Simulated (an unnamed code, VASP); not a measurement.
## ZnSe: VASP beside the unnamed code

File INCAR:

```
ALGO = Normal
EDIFF = 1E-6
ENCUT = 500
GGA = CA
GGA_COMPAT = F
ISIF = 2
ISMEAR = 0
LASPH = T
LCHARG = T
LELF = T
LREAL = F
LVHAR = T
LWAVE = F
NBANDS = 16
NELM = 120
PREC = Accurate
SIGMA = 0.02
```

File KPOINTS:

```
k-points
0
Gamma
  8 8 8
```

File POSCAR:

```
ZnSe
1.0
    0.0000000000      2.7836602963      2.7836602963
    2.7836602963      0.0000000000      2.7836602963
    2.7836602963      2.7836602963      0.0000000000
Zn Se
1 1
Direct
    0.0000000000      0.0000000000      0.0000000000
    0.2500000000      0.2500000000      0.2500000000
```

Input for the unnamed code:

```yaml
crystal:
  lattice:
    - [0.0, 2.7836602963, 2.7836602963]
    - [2.7836602963, 0.0, 2.7836602963]
    - [2.7836602963, 2.7836602963, 0.0]
  atoms:
    - { symbol: Zn, position: [0.0, 0.0, 0.0] }
    - { symbol: Se, position: [0.25, 0.25, 0.25] }
basis:
  ecutwfc: 420
kpoints:
  mp_grid: { grid: [8, 8, 8] }
  band_path:
    path:
      - [[0.0, 0.0, 0.0], [-0.5, -0.5, 0.0], [-0.375, -0.375, 0.25]]
      - [[-0.375, 0.0, 0.375], [0.0, 0.0, 0.0], [0.0, 0.0, 0.5], [-0.5, -0.25, 0.25], [-0.5, -0.5, 0.0]]
    npoints: 10
hamiltonian:
  xc: lda
  pseudopotentials: { kind: paw, paw: { folder: soft_1 } }
scf:
  occupations: { method: gaussian, width: 0.02 }
  n_extra_bands: 7
output:
  forces: true
  stress: true
  eigenvalues: true
```

Alike in both runs: task single point; functional LDA; k mesh 8 × 8 × 8; occupations gaussian, width 0.02 eV; no spin polarisation.

|  | VASP | unnamed code |
| --- | --- | --- |
| version | VASP 6.6.1 | unnamed code |
| potentials or method | VASP PAW LDA potentials, release 64 (Zn, Se), cutoff 500 eV | scalar-relativistic, plane waves, PAW |
| valence electrons in the cell | 18 | 28 |

VASP gave:

* gap on the k mesh at the Fermi level (eV): 1.29
* least direct gap on the mesh (eV): 1.29
* pressure (GPa): 0.4

Problem. Estimate the unnamed code's values.

Solution. gap on the k mesh at the Fermi level (eV): 1.25; least direct gap on the mesh (eV): 1.25; pressure (GPa): 0.0.

LDA's correlation is that of Perdew and Zunger in VASP and of Perdew and Wang (1992) in the unnamed code. VASP's potentials hold 18 valence electrons a cell and the unnamed code's 28, so a difference there can come from the potentials and not from the codes.

Cost of the runs:

|  | VASP | unnamed code |
| --- | --- | --- |
| wall time | not given | 1.6 s |
| run on | 1 core | 4 threads |
| processor | Intel Xeon 8259CL | Intel Xeon Platinum 8259CL (Skylake/Cascade Lake) |
| launch command | `mpirun -np 1 vasp_std > vasp.out` | `dft run input.yaml --threads 4 --pin off --max-ram 10240MiB --backend cpu --events-out ev --progress --plain --runs-dir out` |

Each run was timed once on a host shared with other jobs, which can slow it. A time includes anything else that the run computed. The unnamed code was a development build.
